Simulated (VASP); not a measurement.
Here is a VASP 6.6.1 calculation.

File INCAR:

```
PREC = Accurate
ENCUT = 600
EDIFF = 1E-6
ISMEAR = 0
SIGMA = 0.1
LREAL = False
LASPH = True
NELM = 100
ALGO = Fast
ISIF = 4
LWAVE = False
LCHARG = False
GGA = PE
IBRION = 2
NSW = 50
EDIFFG = -0.01
```

Contents of KPOINTS:

```
regular mesh
0
Gamma
  8 8 8
```

POSCAR

```
NaLi5
1.0
    4.8695907944      0.0000000000      0.0000000000
    0.0000000000      5.9588873918      2.4451605979
    0.0000000000     -5.9588873918      2.4451605979
Na Li
1 5
Direct
    0.0000000000      0.0833590875      0.0833590875
    0.0000000000      0.4104066031      0.7563122102
    0.0000000000      0.7563122102      0.4104066031
    0.5000000000      0.5832815343      0.5832815343
    0.5000000000      0.2610547217      0.9054323756
    0.5000000000      0.9054323756      0.2610547217
```

Potentials or basis: VASP PAW PBE potentials, release 64 (Na_pv, Li_sv).

Command:

```bash
$ cat potpaw_PBE.64/Na_pv/POTCAR potpaw_PBE.64/Li_sv/POTCAR > POTCAR
$ mpirun -np 1 vasp_std > vasp.out
```

Q: What does it give for the band gap on the k mesh?

A: Zero (bands 11 and 12 overlap by 2.17 eV).

Final structure:
```xyz
6
Lattice="4.8696 0.0000 0.0000 0.0000 5.9589 2.4452 0.0000 -5.9589 2.4452" Properties=species:S:1:pos:R:3 pbc="T T T"
Na    0.0000    0.0000    0.4077
Li    0.0000   -2.0612    2.8528
Li    0.0000    2.0612    2.8528
Li    2.4348    0.0000    2.8524
Li    2.4348   -3.8398    2.8522
Li    2.4348    3.8398    2.8522
```

The PBE cell relaxation behind this (6 atoms in its input) needed 10 min (wall time) on one MPI rank of Intel Xeon 6975P-C (Granite Rapids). The host was shared with other jobs, which can slow a run.
